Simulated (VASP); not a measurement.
A run of VASP 6.6.1:

File INCAR:

```
  ALGO = Normal
  EDIFF = 1E-7
  EDIFFG = -0.01
  ENCUT = 600
  GGA = PS
  IBRION = 2
  ISIF = 4
  ISMEAR = 0
  LASPH = True
  LCHARG = False
  LREAL = False
  LWAVE = False
  NELM = 100
  NSW = 60
  PREC = Accurate
  SIGMA = 0.05
```

The input KPOINTS:

```
k-points
0
Gamma
  6 6 6
```

File POSCAR:

```
AcSb
1.0
    5.6579279828      0.0000000000      0.0000000000
   -2.8289639914      4.8999093659      0.0000000000
    0.0000000000      0.0000000000      6.6977971442
Ac Sb
2 2
Direct
    0.6666666667      0.3333333333      0.0626166714
    0.3333333333      0.6666666667      0.5626166714
    0.6666666667      0.3333333333      0.5625833286
    0.3333333333      0.6666666667      0.0625833286
```

Potentials or basis: VASP PAW PBE potentials, release 64 (Ac, Sb).

Run with:

```sh
$ cat potpaw_PBE.64/Ac/POTCAR potpaw_PBE.64/Sb/POTCAR > POTCAR
$ mpirun -np 1 vasp_std > vasp.out
```

Hardware: 1 thread of Intel(R) Xeon(R) 6975P-C (Granite Rapids), on a shared host.

Estimate the wall time of this run.

Wall time 3.4 min on 1 thread of Intel(R) Xeon(R) 6975P-C (Granite Rapids), on a shared host, peak memory 0.45 GiB. Counts: scf iterations 34, k points 28, ion steps 3.
